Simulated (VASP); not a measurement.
# SrO (rocksalt type) in VASP: notebook

SrO (rocksalt type) is run at these levels: PBE; tasks: relaxation of cell and atoms, single point.

Everything below comes from runs of VASP 6.6.1. Logs are shortened: lines on timing, memory, paths and dates and some standing lists are left out, and cuts for length are marked.

## (1) The cell of the first run

It takes space group Fm-3m (No. 225, cubic). Conventional cell: a = 4.998 Å, b = 4.998 Å, c = 4.998 Å, α = 90.00°, β = 90.00°, γ = 90.00°. Within 3.3 Å of Sr (site symmetry m-3m) lie 6 O at 2.50 Å. Within 3.3 Å of O (site symmetry m-3m) lie 6 Sr at 2.50 Å.

## (2) Relaxation of cell and atoms, PBE

The input, INCAR:

```
SYSTEM = SrO
PREC = Accurate
ENCUT = 600
EDIFF = 1E-7
ISMEAR = -1
SIGMA = 0.03
LREAL = .False.
LASPH = .True.
NELM = 100
ALGO = Normal
ISIF = 3
LWAVE = .False.
LCHARG = .False.
GGA = PE
IBRION = 2
NSW = 100
EDIFFG = -0.005
```

The input, KPOINTS:

```
Automatic mesh
0
Gamma
  13 13 13
  0 0 0
```

The input, POSCAR:

```
SrO
1.0
    0.0000000000      2.4989575996      2.4989575996
    2.4989575996      0.0000000000      2.4989575996
    2.4989575996      2.4989575996      0.0000000000
Sr O
1 1
Direct
    0.0000000000      0.0000000000      0.0000000000
    0.5000000000      0.5000000000      0.5000000000
```

Potentials or basis: VASP PAW PBE potentials, release 64 (Sr_sv, O).

Started as:

```bash
$ cat potpaw_PBE.64/Sr_sv/POTCAR potpaw_PBE.64/O/POTCAR > POTCAR
$ mpirun -np 1 vasp_std > vasp.out
```

OUTCAR:

```text
SYSTEM = SrO
   PREC = Accurate
   ENCUT = 600
   EDIFF = 1E-7
   ISMEAR = -1
   LREAL = .False.
   LASPH = .True.
   NELM = 100
   ISIF = 3
   GGA = PE
   IBRION = 2
   NSW = 100
   EDIFFG = -0.005

 ion  position               nearest neighbor table
   1  0.000  0.000  0.000-   2 2.50   2 2.50   2 2.50   2 2.50   2 2.50   2 2.50
   2  0.500  0.500  0.500-   1 2.50   1 2.50   1 2.50   1 2.50   1 2.50   1 2.50

  LATTYP: Found a face centered cubic cell.
 ALAT       =     4.9979151992

  Lattice vectors:

 A1 = (   0.0000000000,   2.4989575996,   2.4989575996)
 A2 = (   2.4989575996,   0.0000000000,   2.4989575996)
 A3 = (   2.4989575996,   2.4989575996,   0.0000000000)

Analysis of symmetry for initial positions (statically):
=====================================================================
 Subroutine PRICEL returns:
 Original cell was already a primitive cell.

 Routine SETGRP: Setting up the symmetry group for a
 face centered cubic supercell.

 Subroutine GETGRP returns: Found 48 space group operations
 (whereof 48 operations were pure point group operations)
 out of a pool of 48 trial point group operations.

The static configuration has the point symmetry O_h .

Analysis of symmetry for dynamics (positions and initial velocities):
=====================================================================
 Subroutine PRICEL returns:
 Original cell was already a primitive cell.

 Routine SETGRP: Setting up the symmetry group for a
 face centered cubic supercell.

 Subroutine GETGRP returns: Found 48 space group operations
 (whereof 48 operations were pure point group operations)
 out of a pool of 48 trial point group operations.

The dynamic configuration has the point symmetry O_h .

 Subroutine INISYM returns: Found 48 space group operations
 (whereof 48 operations are pure point group operations),
 and found     1 'primitive' translations

----------------------------------------------------------------------------------------

                                     Primitive cell

  volume of cell :      31.2109

  direct lattice vectors                    reciprocal lattice vectors
     0.000000000  2.498957600  2.498957600    -0.200083427  0.200083427  0.200083427
     2.498957600  0.000000000  2.498957600     0.200083427 -0.200083427  0.200083427
     2.498957600  2.498957600  0.000000000     0.200083427  0.200083427 -0.200083427

  length of vectors
     3.534059729  3.534059729  3.534059729     0.346554661  0.346554661  0.346554661

  position of ions in fractional coordinates (direct lattice)
     0.000000000  0.000000000  0.000000000
     0.500000000  0.500000000  0.500000000

  ion indices of the primitive-cell ions
   primitive index   ion index
                 1           1
                 2           2

----------------------------------------------------------------------------------------

 KPOINTS: Automatic mesh

Automatic generation of k-mesh.
 Grid dimensions read from file:
 generate k-points for:   13   13   13

 Generating k-lattice:

  Cartesian coordinates                     Fractional coordinates (reciprocal lattice)
    -0.015391033  0.015391033  0.015391033     0.076923077  0.000000000  0.000000000
     0.015391033 -0.015391033  0.015391033     0.000000000  0.076923077  0.000000000
     0.015391033  0.015391033 -0.015391033     0.000000000  0.000000000  0.076923077

  Length of vectors
     0.026658051  0.026658051  0.026658051

  Shift w.r.t. Gamma in fractional coordinates (k-lattice)
     0.000000000  0.000000000  0.000000000

 Subroutine IBZKPT returns following result:
 ===========================================

 Found     84 irreducible k-points:

 Following reciprocal coordinates:
            Coordinates               Weight
  0.000000  0.000000  0.000000      1.000000
  0.076923  0.000000  0.000000      8.000000
  0.153846  0.000000  0.000000      8.000000
  0.230769  0.000000  0.000000      8.000000
  0.307692  0.000000  0.000000      8.000000
  0.384615  0.000000  0.000000      8.000000
[... 16 lines left out ...]
  0.384615  0.153846  0.000000     24.000000
  0.461538  0.153846  0.000000     24.000000
 [... further k-points ...]
   k-points           NKPTS =     84   k-points in BZ     NKDIM =     84   number of bands    NBANDS=     12
   number of dos      NEDOS =    301   number of ions     NIONS =      2
   total plane-waves  NPLWV =  21952
   dimension x,y,z NGX =    28 NGY =   28 NGZ =   28
   dimension x,y,z NGXF=    56 NGYF=   56 NGZF=   56
   ions per type =               1   1
   NGX,Y,Z   is equivalent  to a cutoff of  13.17, 13.17, 13.17 a.u.
   NGXF,Y,Z  is equivalent  to a cutoff of  26.34, 26.34, 26.34 a.u.
 SYSTEM =  SrO
   PREC   = accura    normal or accurate (medium, high low for compatibility)
   ISTART =      0    job   : 0-new  1-cont  2-samecut
   ICHARG =      2    charge: 1-file 2-atom 10-const
   ISPIN  =      1    spin polarized calculation?
   LNONCOLLINEAR =      F non collinear calculations
   LSORBIT =      F    spin-orbit coupling
   LASPH  =      T    aspherical Exc in radial PAW
   ENCUT  =  600.0 eV  44.10 Ry    6.64 a.u.   7.06  7.06  7.06*2*pi/ulx,y,z
   NELM   =    100;   NELMIN=  2; NELMDL= -5     # of ELM steps
   EDIFF  = 0.1E-06   stopping-criterion for ELM
   LREAL  =      F    real-space projection
   EDIFFG = -.5E-02   stopping-criterion for IOM
   NSW    =    100    number of steps for IOM
   IBRION =      2    ionic relax: 0-MD 1-quasi-New 2-CG
   NFREE  =      1    steps in history (QN), initial steepest desc. (CG)
   ISIF   =      3    stress and relaxation
   ISYM   =      2    0-nonsym 1-usesym 2-fastsym
   POTIM  = 0.5000    time-step for ionic-motion
   TEBEG  =    0.0;   TEEND  =   0.0 temperature during run
   PSTRESS=    0.0 pullay stress
   NELECT =      16.0000    total number of electrons
   NUPDOWN=      -1.0000    fix difference up-down
   EMIN   =  10.00;   EMAX   =-10.00  energy-range for DOS
   EFERMI =   0.00;   METHOD = LEGACY
   ISMEAR =    -1;   SIGMA  =   0.03  broadening in eV -4-tet -1-fermi 0-gaus
   EFERMI_NEDOS =   21; number of points for ismear=-14 and -15
   IALGO  =     38    algorithm
   IMIX   =      4    mixing-type and parameters
     AMIX     =   0.40;   BMIX     =  1.00
     AMIX_MAG =   1.60;   BMIX_MAG =  1.00
  volume/ion in A,a.u.               =      15.61       105.31
  Fermi-wavevector in a.u.,A,eV,Ry     =   1.310225  2.475967 23.356985  1.716690
  Thomas-Fermi vector in A             =   2.440770
   LORBIT       =      0    0 simple, 1 ext, 2 COOP (PROOUT), +10 PAW based schemes
   GGA     = PE    functional components
   LHFCALC =     F    Hartree Fock is set to
   AEXX    =    0.0000 exact exchange contribution
   IVDW    =     0    specifies the selected vdW correction
   LEPSILON=     F    determine dielectric tensor
   LRPA    =     F    only Hartree local field effects (RPA)
 conjugate gradient relaxation of ions
 non-spin polarized calculation
  energy-cutoff  :      600.00
  volume of cell :       31.21
 maximum number of plane-waves:      1056
   NGX = 15   NGY = 15   NGZ = 15

--------------------------------------- Ionic step        1  -------------------------------------------

 number of electron      16.0000001 magnetization

 Free energy of the ion-electron system (eV)
  ---------------------------------------------------
  ext. energy  EPLUGINS =         0.00000000
  ---------------------------------------------------
  free energy    TOTEN  =       -11.90080103 eV

  energy without entropy =      -11.90080103  energy(sigma->0) =      -11.90080103

 E-fermi :   2.8008     XC(G=0): -10.4366

 val. band max:        2.0878188104   @ k =   0.0000   0.0000   0.0000
 cond. band min:       5.3151001766   @ k =   0.4615   0.4615   0.0000
 fundamental gap:      3.2272813662
 Fermi energy:         2.8007710389

 k-point     1 :       0.0000    0.0000    0.0000
  band No.  band energies     occupation
      1     -30.0234      2.00000
      2     -13.1097      2.00000
      3     -11.5555      2.00000
      4     -11.5555      2.00000
      5     -11.5555      2.00000
      6       2.0878      2.00000
      7       2.0878      2.00000
      8       2.0878      2.00000
      9       6.7159      0.00000
     10       8.4765      0.00000
     11       8.4765      0.00000
     12       8.4765      0.00000

 k-point     2 :       0.0769    0.0000    0.0000
  band No.  band energies     occupation
      1     -30.0122      2.00000
      2     -13.2727      2.00000
      3     -11.5613      2.00000
      4     -11.5613      2.00000
      5     -11.4187      2.00000
      6       1.8907      2.00000
      7       1.9951      2.00000
      8       1.9951      2.00000
      9       7.0098      0.00000
     10       8.4036      0.00000
     11       8.6056      0.00000
     12       8.6056      0.00000
[... 379 lines left out ...]
 VOLUME and BASIS-vectors are now :
 -----------------------------------------------------------------------------
  energy-cutoff  :      600.00
  volume of cell :       37.53
      direct lattice vectors                 reciprocal lattice vectors
     0.000000000  2.657384395  2.657384395    -0.188154940  0.188154940  0.188154940
     2.657384395 -0.000000000  2.657384395     0.188154940 -0.188154940  0.188154940
     2.657384395  2.657384395  0.000000000     0.188154940  0.188154940 -0.188154940

 POSITION                                       TOTAL-FORCE (eV/Angst)
 -----------------------------------------------------------------------------------
      0.00000      2.65738      2.65738         0.000000      0.000000      0.000000
      2.65738      2.65738      2.65738        -0.000000     -0.000000     -0.000000
 -----------------------------------------------------------------------------------
    total drift:                               -0.000000     -0.000000      0.000000

  FREE ENERGIE OF THE ION-ELECTRON SYSTEM (eV)
  ---------------------------------------------------
  free  energy   TOTEN  =       -12.0183887735 eV

  energy  without entropy=      -12.0183887735  energy(sigma->0) =      -12.01838877

--------------------------------------- Ionic step        3  -------------------------------------------

 number of electron      16.0000001 magnetization

 Free energy of the ion-electron system (eV)
  ---------------------------------------------------
  ext. energy  EPLUGINS =         0.00000000
  ---------------------------------------------------
  free energy    TOTEN  =       -12.05285916 eV

  energy without entropy =      -12.05285916  energy(sigma->0) =      -12.05285916

 E-fermi :   2.1465     XC(G=0):  -9.8567

 val. band max:        1.4960854940   @ k =   0.0000   0.0000   0.0000
 cond. band min:       4.8058875641   @ k =   0.4615   0.4615   0.0000
 fundamental gap:      3.3098020701
 Fermi energy:         2.1464861227

 k-point     1 :       0.0000    0.0000    0.0000
  band No.  band energies     occupation
      1     -31.0223      2.00000
      2     -13.5489      2.00000
      3     -12.6955      2.00000
      4     -12.6955      2.00000
      5     -12.6955      2.00000
      6       1.4961      2.00000
      7       1.4961      2.00000
      8       1.4961      2.00000
      9       5.2262      0.00000
     10       7.6254      0.00000
     11       7.6254      0.00000
     12       7.6254      0.00000

 k-point     2 :       0.0769    0.0000    0.0000
  band No.  band energies     occupation
      1     -31.0157      2.00000
      2     -13.7209      2.00000
      3     -12.6999      2.00000
      4     -12.6999      2.00000
      5     -12.5401      2.00000
      6       1.3094      2.00000
      7       1.4225      2.00000
      8       1.4225      2.00000
      9       5.5054      0.00000
     10       7.5562      0.00000
     11       7.7380      0.00000
     12       7.7380      0.00000
[... 343 lines left out ...]
 VOLUME and BASIS-vectors are now :
 -----------------------------------------------------------------------------
  energy-cutoff  :      600.00
  volume of cell :       35.24
      direct lattice vectors                 reciprocal lattice vectors
     0.000000000  2.602164032  2.602164032    -0.192147764  0.192147764  0.192147764
     2.602164032 -0.000000000  2.602164032     0.192147764 -0.192147764  0.192147764
     2.602164032  2.602164032  0.000000000     0.192147764  0.192147764 -0.192147764

 POSITION                                       TOTAL-FORCE (eV/Angst)
 -----------------------------------------------------------------------------------
      0.00000      0.00000      0.00000        -0.000000     -0.000000     -0.000000
      2.60216      2.60216      2.60216         0.000000      0.000000      0.000000
 -----------------------------------------------------------------------------------
    total drift:                                0.000000      0.000000      0.000000

  FREE ENERGIE OF THE ION-ELECTRON SYSTEM (eV)
  ---------------------------------------------------
  free  energy   TOTEN  =       -12.0528591580 eV

  energy  without entropy=      -12.0528591580  energy(sigma->0) =      -12.05285916

 reached required accuracy - stopping structural energy minimisation
```

It took 53 s on 1 thread of Intel Xeon 6975P-C (Granite Rapids), shared host; peak memory 0.2 GiB.

What came out:

| Quantity | Value |
| --- | --- |
| Free energy | -12.0529 eV |
| Relaxed volume | 17.62 Å³/atom |
| Relaxed cell | a = 3.680 Å, b = 3.680 Å, c = 3.680 Å, α = 60.00°, β = 60.00°, γ = 60.00° |
| Space group after relaxing (to 0.1 Å) | Fm-3m (No. 225) |
| Energy gained by relaxing | 76.0 meV/atom |
| Ionic steps | 3 |
| Pressure after relaxing | 0.0 GPa |
| Band gap on the k mesh | 3.31 eV (least direct gap 3.42 eV) |

Step by step:
| step | energy change (eV) | largest force (eV/Å) | pressure (GPa) | volume (Å³) |
| --- | --- | --- | --- | --- |
| 1 | 0.0000 | 0.0000 | 13.49 | 31.21 |
| 2 | -0.1176 | 0.0000 | -4.59 | 37.53 |
| 3 | -0.1521 | 0.0000 | 0.04 | 35.24 |

Final structure:
```
CELL_PARAMETERS angstrom
0.00000 2.60216 2.60216
2.60216 0.00000 2.60216
2.60216 2.60216 0.00000
ATOMIC_POSITIONS crystal
Sr 0.00000 0.00000 0.00000
O 0.50000 0.50000 0.50000
```

Caveat: an odd mesh through Γ misses points on the zone boundary, where band edges can lie.

## (3) Single point, PBE (xy shear strain of +2 %)

The input, INCAR:

```
SYSTEM = SrO
PREC = Accurate ; ENCUT = 520
EDIFF = 1E-6 ; ISMEAR = -1
SIGMA = 0.03 ; LREAL = .False.
LASPH = .True. ; NELM = 60
ALGO = Normal ; ISIF = 2
LWAVE = .False. ; LCHARG = .False.
GGA = PE ; NBANDS = 15
```

The input, KPOINTS:

```
regular mesh
0
Gamma
  13 13 13
  0 0 0
```

The input, POSCAR:

```
SrO
1.0
    0.0259740641      2.5974064114      2.5974064114
    2.5974064114      0.0259740641      2.5974064114
    2.6233804756      2.6233804756      0.0000000000
Sr O
1 1
Direct
    0.0000000000      0.0000000000      0.0000000000
    0.5000000000      0.5000000000      0.5000000000
```

Potentials or basis: VASP PAW PBE potentials, release 64 (Sr_sv, O).

Started as:

```bash
$ cat potpaw_PBE.64/Sr_sv/POTCAR potpaw_PBE.64/O/POTCAR > POTCAR
$ mpirun -np 1 vasp_std > vasp.out
```

Run time: 88 s. Hardware: 1 thread of Intel Xeon 6975P-C (Granite Rapids), shared host; peak memory 0.3 GiB.

It converged, with:

```
Free energy            : -12.0523 eV
Pressure               : 0.5 GPa
Band gap on the k mesh : 3.28 eV (least direct gap 3.39 eV)
```

Stress tensor (GPa, compression positive):
```
 0.52 -1.09  0.00
-1.09  0.52  0.00
 0.00  0.00  0.50
```

Levels at points of the mesh, in eV from the valence-band top:
| k point | band 6 | band 7 | band 8 | band 9 | band 10 | band 11 |
| --- | --- | --- | --- | --- | --- | --- |
| (0.00, 0.00, 0.00) | -0.04 | -0.02 | 0.00 | 3.74 | 6.00 | 6.12 |

Caveat: the cell differs from its parent crystal (xy shear strain of +2 %); an odd mesh through Γ misses points on the zone boundary, where band edges can lie.
